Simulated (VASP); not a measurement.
# Sc (Im-3m) in VASP: notebook

Runs on Sc. Level: revPBE. Tasks: single point, relaxation of cell and atoms.

Everything below comes from runs of VASP 6.6.1. Logs are shortened: lines on timing, memory, paths and dates and some standing lists are left out, and cuts for length are marked.

## 1. The cell of the first run

It takes space group Im-3m (No. 229, cubic). Conventional cell: a = 3.860 Å, b = 3.860 Å, c = 3.860 Å, α = 90.00°, β = 90.00°, γ = 90.00°. Sc (site symmetry m-3m) has 14 Sc at 3.34 to 3.86 Å within 4.4 Å.

This isn't the form of Sc at room conditions, which is hcp.

## 2. Single point, revPBE (28.75 Å³/atom)

Contents of INCAR:

```
SYSTEM = Sc
PREC     = Accurate       ! precision mode
ENCUT    = 500            ! plane-wave cutoff, eV
EDIFF    = 1E-6           ! SCF threshold, eV
ISMEAR   = -1             ! smearing method
SIGMA    = 0.1            ! smearing width, eV
LREAL    = .FALSE.        ! projectors in reciprocal space
LASPH    = .TRUE.         ! aspherical terms in the spheres
NELM     = 120            ! most SCF steps
ALGO     = Normal         ! electronic algorithm
ISIF     = 2              ! what is computed and relaxed
LWAVE    = .FALSE.        ! write WAVECAR
LCHARG   = .TRUE.         ! write CHGCAR
GGA      = RE             ! functional
LELF     = .TRUE.         ! ELF
LVHAR    = .TRUE.       
NBANDS   = 12             ! bands
GGA_COMPAT= .FALSE.
```

Contents of KPOINTS:

```
regular mesh
0
G
  13 13 13
  0 0 0
```

Contents of POSCAR:

```
Sc
1.0
   -1.9299510642      1.9299510642      1.9299510642
    1.9299510642     -1.9299510642      1.9299510642
    1.9299510642      1.9299510642     -1.9299510642
Sc
1
Direct
    0.0000000000      0.0000000000      0.0000000000
```

Potentials or basis: VASP PAW PBE potentials, release 64 (Sc_sv).

Command:

```bash
cat potpaw_PBE.64/Sc_sv/POTCAR > POTCAR
mpirun -np 1 vasp_std > vasp.out
```

OUTCAR:

```text
SYSTEM = Sc
   PREC = Accurate
   ENCUT = 500
   EDIFF = 1E-6
   ISMEAR = -1
   LREAL = .FALSE.
   LASPH = .TRUE.
   NELM = 120
   ISIF = 2
   GGA = RE

 ion  position               nearest neighbor table
   1  0.000  0.000  0.000-

  LATTYP: Found a body centered cubic cell.
 ALAT       =     3.8599021284

  Lattice vectors:

 A1 = (  -1.9299510642,   1.9299510642,   1.9299510642)
 A2 = (   1.9299510642,  -1.9299510642,   1.9299510642)
 A3 = (   1.9299510642,   1.9299510642,  -1.9299510642)

Analysis of symmetry for initial positions (statically):
=====================================================================
 Subroutine PRICEL returns:
 Original cell was already a primitive cell.

 Routine SETGRP: Setting up the symmetry group for a
 body centered cubic supercell.

 Subroutine GETGRP returns: Found 48 space group operations
 (whereof 48 operations were pure point group operations)
 out of a pool of 48 trial point group operations.

The static configuration has the point symmetry O_h .

Analysis of symmetry for dynamics (positions and initial velocities):
=====================================================================
 Subroutine PRICEL returns:
 Original cell was already a primitive cell.

 Routine SETGRP: Setting up the symmetry group for a
 body centered cubic supercell.

 Subroutine GETGRP returns: Found 48 space group operations
 (whereof 48 operations were pure point group operations)
 out of a pool of 48 trial point group operations.

The dynamic configuration has the point symmetry O_h .

 Subroutine INISYM returns: Found 48 space group operations
 (whereof 48 operations are pure point group operations),
 and found     1 'primitive' translations

----------------------------------------------------------------------------------------

                                     Primitive cell

  volume of cell :      28.7540

  direct lattice vectors                    reciprocal lattice vectors
    -1.929951064  1.929951064  1.929951064     0.000000000  0.259073926  0.259073926
     1.929951064 -1.929951064  1.929951064     0.259073926  0.000000000  0.259073926
     1.929951064  1.929951064 -1.929951064     0.259073926  0.259073926  0.000000000

  length of vectors
     3.342773299  3.342773299  3.342773299     0.366385860  0.366385860  0.366385860

  position of ions in fractional coordinates (direct lattice)
     0.000000000  0.000000000  0.000000000
[... 81 lines left out ...]
   NFREE  =      0    steps in history (QN), initial steepest desc. (CG)
   ISIF   =      2    stress and relaxation
   ISYM   =      2    0-nonsym 1-usesym 2-fastsym
   POTIM  = 0.5000    time-step for ionic-motion
   TEBEG  =    0.0;   TEEND  =   0.0 temperature during run
   PSTRESS=    0.0 pullay stress
   NELECT =      11.0000    total number of electrons
   NUPDOWN=      -1.0000    fix difference up-down
   EMIN   =  10.00;   EMAX   =-10.00  energy-range for DOS
   EFERMI =   0.00;   METHOD = LEGACY
   ISMEAR =    -1;   SIGMA  =   0.10  broadening in eV -4-tet -1-fermi 0-gaus
   EFERMI_NEDOS =   21; number of points for ismear=-14 and -15
   IALGO  =     38    algorithm
   IMIX   =      4    mixing-type and parameters
     AMIX     =   0.40;   BMIX     =  1.00
     AMIX_MAG =   1.60;   BMIX_MAG =  1.00
  volume/ion in A,a.u.               =      28.75       194.04
  Fermi-wavevector in a.u.,A,eV,Ry     =   1.188428  2.245803 19.216330  1.412360
  Thomas-Fermi vector in A             =   2.324557
   LORBIT       =      0    0 simple, 1 ext, 2 COOP (PROOUT), +10 PAW based schemes
   GGA     = RE    functional components
   LHFCALC =     F    Hartree Fock is set to
   AEXX    =    0.0000 exact exchange contribution
   IVDW    =     0    specifies the selected vdW correction
   LEPSILON=     F    determine dielectric tensor
   LRPA    =     F    only Hartree local field effects (RPA)
 non-spin polarized calculation
  energy-cutoff  :      500.00
  volume of cell :       28.75
 maximum number of plane-waves:       742
   NGX = 13   NGY = 13   NGZ = 13

 number of electron      11.0000003 magnetization

 Free energy of the ion-electron system (eV)
  ---------------------------------------------------
  ext. energy  EPLUGINS =         0.00000000
  ---------------------------------------------------
  free energy    TOTEN  =        -5.89321745 eV

  energy without entropy =       -5.80531400  energy(sigma->0) =       -5.84926572

 E-fermi :   2.9958     XC(G=0):  -9.1973

 val. band max:        2.9876876412   @ k =   0.3077   0.3077   0.0000
 cond. band min:       2.9996711798   @ k =   0.3846   0.1538   0.0000
 fundamental gap:      0.0119835387
 Fermi energy:         2.9957867161

 k-point     1 :       0.0000    0.0000    0.0000
  band No.  band energies     occupation
      1     -47.0898      2.00000
      2     -25.5138      2.00000
      3     -25.5138      2.00000
      4     -25.5138      2.00000
      5      -1.8986      2.00000
      6       4.2712      0.00001
      7       4.2712      0.00001
      8       4.2712      0.00001
      9       5.4153      0.00000
     10       5.4153      0.00000
     11      16.1167      0.00000
     12      16.1167      0.00000
[... 331 lines left out ...]
 k-point    24 :       0.2308    0.0769    0.0769
  band No.  band energies     occupation
      1     -47.0671      2.00000
      2     -25.6742      2.00000
      3     -25.5633      2.00000
      4     -25.5251      2.00000
      5       0.2964      2.00000
      6       3.3821      0.04113
      7       3.4712      0.01709
      8       5.3450      0.00000
      9       5.5342      0.00000
     10       5.8852      0.00000
     11      11.2738      0.00000
     12      13.0656      0.00000

 [... further k-points ...]

------------------------ aborting loop because EDIFF is reached ----------------------------------------

  FORCE on cell =-STRESS in cart. coord.  units (eV):
  Direction    XX          YY          ZZ          XY          YZ          ZX
  --------------------------------------------------------------------------------------
  -------------------------------------------------------------------------------------
  Total       -0.8455442     -0.8455442     -0.8455442      0.0000000     -0.0000000      0.0000000
  in kB      -47.1137892    -47.1137892    -47.1137892      0.0000000     -0.0000000      0.0000000
  external PRESSURE =     -47.1137892 kB  Pullay stress =       0.0000000 kB

 VOLUME and BASIS-vectors are now :
 -----------------------------------------------------------------------------
  energy-cutoff  :      500.00
  volume of cell :       28.75
      direct lattice vectors                 reciprocal lattice vectors
    -1.929951064  1.929951064  1.929951064     0.000000000  0.259073926  0.259073926
     1.929951064 -1.929951064  1.929951064     0.259073926  0.000000000  0.259073926
     1.929951064  1.929951064 -1.929951064     0.259073926  0.259073926  0.000000000

 POSITION                                       TOTAL-FORCE (eV/Angst)
 -----------------------------------------------------------------------------------
      0.00000      0.00000      0.00000         0.000000     -0.000000      0.000000
 -----------------------------------------------------------------------------------
    total drift:                                0.000000      0.000000      0.000000

  FREE ENERGIE OF THE ION-ELECTRON SYSTEM (eV)
  ---------------------------------------------------
  free  energy   TOTEN  =        -5.8932174498 eV

  energy  without entropy=       -5.8053139972  energy(sigma->0) =       -5.84926572
```

stdout:

```text
POSCAR found type information on POSCAR Sc
 POSCAR found :  1 types and       1 ions
 scaLAPACK will be used
 -----------------------------------------------------------------------------
|                                                                             |
|                                                                             |
|     You enforced a specific xc type in the INCAR file but a different       |
|     I HOPE YOU KNOW WHAT YOU ARE DOING!                                     |
|                                                                             |
 -----------------------------------------------------------------------------

 LDA part: xc-table for (Slater+PW92), standard interpolation
 POSCAR, INCAR and KPOINTS ok, starting setup
 FFT: planning ... GRIDC
 FFT: planning ... GRID_SOFT
 FFT: planning ... GRID
 WAVECAR not read
 entering main loop
```

Run time: 12 s. Hardware: 1 thread of Intel Xeon Platinum 8259CL at 2.50GHz (Skylake/Cascade Lake), shared host; peak memory 0.15 GiB.

What came out:

```
Free energy            : -5.8932 eV
Pressure               : -4.7 GPa
Band gap on the k mesh : zero (an odd number of electrons rules out a gap without spin polarisation)
```

Levels at points of the mesh, in eV from the Fermi level:
```
           k point  band 2  band 3  band 4  band 5  band 6  band 7  band 8  band 9
(0.00, 0.00, 0.00)  -28.51  -28.51  -28.51   -4.89    1.28    1.28    1.28    2.42
```

Caveat: the cell stands under tension; the PAW data sets were made with another functional, which shifts forces and pressure a little.

## 3. Relaxation of cell and atoms, revPBE

This run uses another cell than the first one, of 25.00 Å³/atom.

Contents of INCAR:

```
SYSTEM = Sc
PREC     = Accurate       ! precision mode
ENCUT    = 500            ! plane-wave cutoff, eV
EDIFF    = 1E-7           ! SCF threshold, eV
ISMEAR   = -1             ! smearing method
SIGMA    = 0.1            ! smearing width, eV
LREAL    = .FALSE.        ! projectors in reciprocal space
LASPH    = .TRUE.         ! aspherical terms in the spheres
NELM     = 120            ! most SCF steps
ALGO     = Normal         ! electronic algorithm
ISIF     = 3              ! what is computed and relaxed
LWAVE    = .FALSE.        ! write WAVECAR
LCHARG   = .FALSE.        ! write CHGCAR
GGA      = RE             ! functional
IBRION   = 2              ! ionic algorithm
NSW      = 80             ! ionic steps
EDIFFG   = -0.01          ! ionic threshold
GGA_COMPAT= .FALSE.      
NELMIN   = 4
```

Contents of KPOINTS:

```
regular mesh
0
G
  12 12 12
  0 0 0
```

Contents of POSCAR:

```
Sc
1.0
   -1.8420678645      1.8420678645      1.8420678645
    1.8420678645     -1.8420678645      1.8420678645
    1.8420678645      1.8420678645     -1.8420678645
Sc
1
Direct
    0.0000000000      0.0000000000      0.0000000000
```

Potentials or basis: VASP PAW PBE potentials, release 64 (Sc_sv).

Command:

```bash
cat potpaw_PBE.64/Sc_sv/POTCAR > POTCAR
mpirun -np 1 vasp_std > vasp.out
```

It took 19 s on 1 thread of Intel Xeon Platinum 8259CL at 2.50GHz (Skylake/Cascade Lake), shared host; peak memory 0.15 GiB.

The run converged. Its results:

- Free energy: -5.9404 eV
- Relaxed volume: 25.68 Å³/atom
- Relaxed cell: a = 3.219 Å, b = 3.219 Å, c = 3.219 Å, α = 109.47°, β = 109.47°, γ = 109.47°
- Space group after relaxing (to 0.1 Å): Im-3m (No. 229)
- Energy gained by relaxing: 3.0 meV/atom
- Ionic steps: 3
- Pressure after relaxing: 0.0 GPa
- Band gap on the k mesh: zero (an odd number of electrons rules out a gap without spin polarisation)

Step by step:
```tsv
step	energy change (eV)	largest force (eV/Å)	pressure (GPa)	volume (Å³)
1	0.0000	0.0000	1.41	25.00
2	-0.0029	0.0000	-0.24	25.81
3	-0.0030	0.0000	0.00	25.68
```

Final structure:
```
Sc
1.0
    -1.85866    1.85866    1.85866
     1.85866   -1.85866    1.85866
     1.85866    1.85866   -1.85866
Sc
1
Direct
  0.00000 0.00000 0.00000
```

Levels at points of the mesh, in eV from the Fermi level:
| k point | band 3 | band 4 | band 5 | band 6 | band 7 | band 8 |
| --- | --- | --- | --- | --- | --- | --- |
| (0.00, 0.00, 0.00) | -28.17 | -28.17 | -5.15 | 1.43 | 1.43 | 1.43 |
| (0.50, 0.00, 0.00) | -28.28 | -28.18 | -1.70 | 0.32 | 0.35 | 2.72 |
| (0.50, 0.50, 0.50) | -28.41 | -28.41 | -1.13 | -1.13 | 3.70 | 3.70 |

Caveat: the PAW data sets were made with another functional, which shifts forces and pressure a little.

The gap in the log of VASP goes by the Fermi energy; the results here count the filled bands.